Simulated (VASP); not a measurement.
# Pd (P4/mmm) in VASP: electric field gradients with PBE

Aim: the electric field gradients of Pd with PBE.

All numbers are computed with VASP 6.6.1; they aren't measurements. Logs are shortened: lines on timing, memory, paths and dates and some standing lists are left out, and cuts for length are marked.

### 1 The cell of the first run

The structure is tetragonal, space group P4/mmm (No. 123). Conventional cell: a = 2.639 Å, b = 2.639 Å, c = 2.561 Å, α = 90.00°, β = 90.00°, γ = 90.00°. Within 3.4 Å of Pd (site symmetry 4/mmm) lie 6 Pd at 2.56 to 2.64 Å.

### 2 Electric field gradients, PBE (z stretched by -2 % at fixed volume)

File INCAR:

```
SYSTEM = Pd
PREC = Accurate
ENCUT = 470
EDIFF = 1E-8
ISMEAR = -1
SIGMA = 0.03
LREAL = .FALSE.
LASPH = .TRUE.
NELM = 120
ALGO = Normal
ISIF = 2
LWAVE = .FALSE.
LCHARG = .FALSE.
GGA = PE
LEFG = .TRUE.
NBANDS = 15
GGA_COMPAT = .FALSE.
```

File KPOINTS:

```
Automatic mesh
0
G
  13 13 13
  0 0 0
```

File POSCAR:

```
Pd
1.0
    2.6394488800      0.0000000000      0.0000000000
    0.0000000000      2.6394488800      0.0000000000
    0.0000000000      0.0000000000      2.5606626606
Pd
1
Direct
    0.0000000000      0.0000000000      0.0000000000
```

Potentials or basis: VASP PAW PBE potentials, release 64 (Pd_sv_GW).

On the command line:

```
$ cat potpaw_PBE.64/Pd_sv_GW/POTCAR > POTCAR
$ mpirun -np 1 vasp_std > vasp.out
```

OUTCAR:

```text
SYSTEM = Pd
   PREC = Accurate
   ENCUT = 470
   EDIFF = 1E-8
   ISMEAR = -1
   LREAL = .FALSE.
   LASPH = .TRUE.
   NELM = 120
   ISIF = 2
   GGA = PE

 ion  position               nearest neighbor table
   1  0.000  0.000  0.000-

  LATTYP: Found a simple tetragonal cell.
 ALAT       =     2.6394488800
 C/A-ratio  =     0.9701505038

  Lattice vectors:

 A1 = (   2.6394488800,   0.0000000000,   0.0000000000)
 A2 = (   0.0000000000,   2.6394488800,   0.0000000000)
 A3 = (   0.0000000000,   0.0000000000,   2.5606626606)

Analysis of symmetry for initial positions (statically):
=====================================================================
 Subroutine PRICEL returns:
 Original cell was already a primitive cell.

 Routine SETGRP: Setting up the symmetry group for a
 simple tetragonal supercell.

 Subroutine GETGRP returns: Found 16 space group operations
 (whereof 16 operations were pure point group operations)
 out of a pool of 16 trial point group operations.

The static configuration has the point symmetry D_4h.

Analysis of symmetry for dynamics (positions and initial velocities):
=====================================================================
 Subroutine PRICEL returns:
 Original cell was already a primitive cell.

 Routine SETGRP: Setting up the symmetry group for a
 simple tetragonal supercell.

 Subroutine GETGRP returns: Found 16 space group operations
 (whereof 16 operations were pure point group operations)
 out of a pool of 16 trial point group operations.

The dynamic configuration has the point symmetry D_4h.

 Subroutine INISYM returns: Found 16 space group operations
 (whereof 16 operations are pure point group operations),
 and found     1 'primitive' translations

----------------------------------------------------------------------------------------

                                     Primitive cell

  volume of cell :      17.8393

  direct lattice vectors                    reciprocal lattice vectors
     2.639448880  0.000000000  0.000000000     0.378866970  0.000000000  0.000000000
     0.000000000  2.639448880  0.000000000     0.000000000  0.378866970  0.000000000
     0.000000000  0.000000000  2.560662661     0.000000000  0.000000000  0.390523912

  length of vectors
     2.639448880  2.639448880  2.560662661     0.378866970  0.378866970  0.390523912

  position of ions in fractional coordinates (direct lattice)
     0.000000000  0.000000000  0.000000000

  ion indices of the primitive-cell ions
   primitive index   ion index
                 1           1

----------------------------------------------------------------------------------------

 KPOINTS: Automatic mesh

Automatic generation of k-mesh.
 Grid dimensions read from file:
 generate k-points for:   13   13   13

 Generating k-lattice:

  Cartesian coordinates                     Fractional coordinates (reciprocal lattice)
     0.029143613  0.000000000  0.000000000     0.076923077  0.000000000  0.000000000
     0.000000000  0.029143613  0.000000000     0.000000000  0.076923077  0.000000000
     0.000000000  0.000000000  0.030040301     0.000000000  0.000000000  0.076923077

  Length of vectors
     0.029143613  0.029143613  0.030040301

  Shift w.r.t. Gamma in fractional coordinates (k-lattice)
     0.000000000  0.000000000  0.000000000

 Subroutine IBZKPT returns following result:
 ===========================================

 Found    196 irreducible k-points:

 Following reciprocal coordinates:
            Coordinates               Weight
  0.000000  0.000000  0.000000      1.000000
  0.076923  0.000000  0.000000      4.000000
  0.153846  0.000000  0.000000      4.000000
  0.230769  0.000000  0.000000      4.000000
  0.307692  0.000000  0.000000      4.000000
  0.384615  0.000000  0.000000      4.000000
[... 16 lines left out ...]
  0.307692  0.307692  0.000000      4.000000
  0.384615  0.307692  0.000000      8.000000
 [... further k-points ...]
   k-points           NKPTS =    196   k-points in BZ     NKDIM =    196   number of bands    NBANDS=     15
   number of dos      NEDOS =    301   number of ions     NIONS =      1
   total plane-waves  NPLWV =   7200
   dimension x,y,z NGX =    20 NGY =   20 NGZ =   18
   dimension x,y,z NGXF=    40 NGYF=   40 NGZF=   36
   ions per type =               1
   NGX,Y,Z   is equivalent  to a cutoff of  12.60, 12.60, 11.69 a.u.
   NGXF,Y,Z  is equivalent  to a cutoff of  25.19, 25.19, 23.37 a.u.
 SYSTEM =  Pd
   PREC   = accura    normal or accurate (medium, high low for compatibility)
   ISTART =      0    job   : 0-new  1-cont  2-samecut
   ICHARG =      2    charge: 1-file 2-atom 10-const
   ISPIN  =      1    spin polarized calculation?
   LNONCOLLINEAR =      F non collinear calculations
   LSORBIT =      F    spin-orbit coupling
   LASPH  =      T    aspherical Exc in radial PAW
   ENCUT  =  470.0 eV  34.54 Ry    5.88 a.u.   4.67  4.67  4.53*2*pi/ulx,y,z
   NELM   =    120;   NELMIN=  2; NELMDL= -5     # of ELM steps
   EDIFF  = 0.1E-07   stopping-criterion for ELM
   LREAL  =      F    real-space projection
   EDIFFG = 0.1E-06   stopping-criterion for IOM
   NSW    =      0    number of steps for IOM
   IBRION =     -1    ionic relax: 0-MD 1-quasi-New 2-CG
   NFREE  =      0    steps in history (QN), initial steepest desc. (CG)
   ISIF   =      2    stress and relaxation
   ISYM   =      2    0-nonsym 1-usesym 2-fastsym
   POTIM  = 0.5000    time-step for ionic-motion
   TEBEG  =    0.0;   TEEND  =   0.0 temperature during run
   PSTRESS=    0.0 pullay stress
   NELECT =      18.0000    total number of electrons
   NUPDOWN=      -1.0000    fix difference up-down
   EMIN   =  10.00;   EMAX   =-10.00  energy-range for DOS
   EFERMI =   0.00;   METHOD = LEGACY
   ISMEAR =    -1;   SIGMA  =   0.03  broadening in eV -4-tet -1-fermi 0-gaus
   EFERMI_NEDOS =   21; number of points for ismear=-14 and -15
   IALGO  =     38    algorithm
   IMIX   =      4    mixing-type and parameters
     AMIX     =   0.40;   BMIX     =  1.00
     AMIX_MAG =   1.60;   BMIX_MAG =  1.00
  volume/ion in A,a.u.               =      17.84       120.39
  Fermi-wavevector in a.u.,A,eV,Ry     =   1.641998  3.102927 36.683463  2.696158
  Thomas-Fermi vector in A             =   2.732375
   LORBIT       =      0    0 simple, 1 ext, 2 COOP (PROOUT), +10 PAW based schemes
   GGA     = PE    functional components
   LHFCALC =     F    Hartree Fock is set to
   AEXX    =    0.0000 exact exchange contribution
   IVDW    =     0    specifies the selected vdW correction
   LEPSILON=     F    determine dielectric tensor
   LRPA    =     F    only Hartree local field effects (RPA)
 non-spin polarized calculation
  energy-cutoff  :      470.00
  volume of cell :       17.84
 maximum number of plane-waves:       429
 NGX is ok and might be reduce to    20
   NGX =  9   NGY =  9   NGZ =  9

 number of electron      17.9999998 magnetization

 Free energy of the ion-electron system (eV)
  ---------------------------------------------------
  ext. energy  EPLUGINS =         0.00000000
  ---------------------------------------------------
  free energy    TOTEN  =        -3.25071113 eV

  energy without entropy =       -3.24622918  energy(sigma->0) =       -3.24847015

 E-fermi :   6.1037     XC(G=0): -12.1710

 val. band max:        6.0976027626   @ k =   0.0000   0.0000   0.2308
 cond. band min:       6.1048954053   @ k =   0.3846   0.0769   0.0769
 fundamental gap:      0.0072926427
 Fermi energy:         6.1037186592

 k-point     1 :       0.0000    0.0000    0.0000
  band No.  band energies     occupation
      1     -77.7952      2.00000
      2     -43.3301      2.00000
      3     -43.3283      2.00000
      4     -43.3283      2.00000
      5       0.1766      2.00000
      6       1.5273      2.00000
      7       1.7201      2.00000
      8       6.0218      1.87751
      9       6.1429      0.42591
     10       6.1429      0.42591
     11      22.0653      0.00000
     12      22.0653      0.00000
     13      23.3399      0.00000
     14      28.4073      0.00000
     15      28.5763      0.00000
[... 397 lines left out ...]
 k-point    24 :       0.3846    0.3077    0.0000
  band No.  band energies     occupation
      1     -77.7457      2.00000
      2     -43.6010      2.00000
      3     -43.5289      2.00000
      4     -43.2884      2.00000
      5       2.1657      2.00000
      6       2.3678      2.00000
      7       4.9069      2.00000
      8       5.0846      2.00000
      9       5.3719      2.00000
     10       7.6317      0.00000
     11      13.4602      0.00000
     12      18.5065      0.00000
     13      22.8109      0.00000
     14      28.4565      0.00000
     15      30.9172      0.00000

 [... further k-points ...]
[... 5 lines left out ...]
  --------------------------------------------------------------------------------------
  -------------------------------------------------------------------------------------
  Total       -0.6254281     -0.6254281      0.3553486      0.0000000      0.0000000      0.0000000
  in kB      -56.1706075    -56.1706075     31.9143749      0.0000000      0.0000000      0.0000000
  external PRESSURE =     -26.8089467 kB  Pullay stress =       0.0000000 kB

 VOLUME and BASIS-vectors are now :
 -----------------------------------------------------------------------------
  energy-cutoff  :      470.00
  volume of cell :       17.84
      direct lattice vectors                 reciprocal lattice vectors
     2.639448880  0.000000000  0.000000000     0.378866970  0.000000000  0.000000000
     0.000000000  2.639448880  0.000000000     0.000000000  0.378866970  0.000000000
     0.000000000  0.000000000  2.560662661     0.000000000  0.000000000  0.390523912

 POSITION                                       TOTAL-FORCE (eV/Angst)
 -----------------------------------------------------------------------------------
      0.00000      0.00000      0.00000         0.000000      0.000000      0.000000
 -----------------------------------------------------------------------------------
    total drift:                                0.000000      0.000000     -0.000000

  FREE ENERGIE OF THE ION-ELECTRON SYSTEM (eV)
  ---------------------------------------------------
  free  energy   TOTEN  =        -3.2507111307 eV

  energy  without entropy=       -3.2462291770  energy(sigma->0) =       -3.24847015

 Electric field gradients (V/A^2)
---------------------------------------------------------------------
 ion       V_xx      V_yy      V_zz      V_xy      V_xz      V_yz
---------------------------------------------------------------------
   1      -7.352    -7.352    14.704     0.000     0.000    -0.000
---------------------------------------------------------------------

 Electric field gradients after diagonalization (V/A^2)
 (convention: |V_zz| > |V_xx| > |V_yy|)
----------------------------------------------------------------------
 ion       V_xx      V_yy      V_zz     asymmetry (V_yy - V_xx)/ V_zz
----------------------------------------------------------------------
   1      -7.352    -7.352    14.704       0.000
----------------------------------------------------------------------

           NMR quadrupolar parameters

 Cq : quadrupolar parameter    Cq=e*Q*V_zz/h
 eta: asymmetry parameters     (V_yy - V_xx)/ V_zz
 Q  : nuclear electric quadrupole moment in mb (millibarn)
----------------------------------------------------------------------
 ion       Cq(MHz)       eta       Q (mb)
----------------------------------------------------------------------
   1       0.036       0.000       1.000
----------------------------------------------------------------------
```

Run time: 30 s. Hardware: 1 thread of Intel Xeon Platinum 8488C (Sapphire Rapids), shared host; peak memory 0.17 GiB.

What came out:

```
Free energy                             : -3.2507 eV
Pressure                                : -2.7 GPa
Band gap on the k mesh                  : zero (bands 9 and 10 overlap by 1.80 eV)
Largest electric field gradient by atom : Pd +14.7 V/Å²
```

Electric field gradients, principal values (V/Å²):
```tsv
atom	least	middle	greatest (by size)
1 Pd	-7.352	-7.352	14.704
```

Caveat: the stress differs along the axes, from -6 to 3 GPa; without QUAD_EFG the Cq values of the log hold for a quadrupole moment of 1 mb, not for the nuclei.
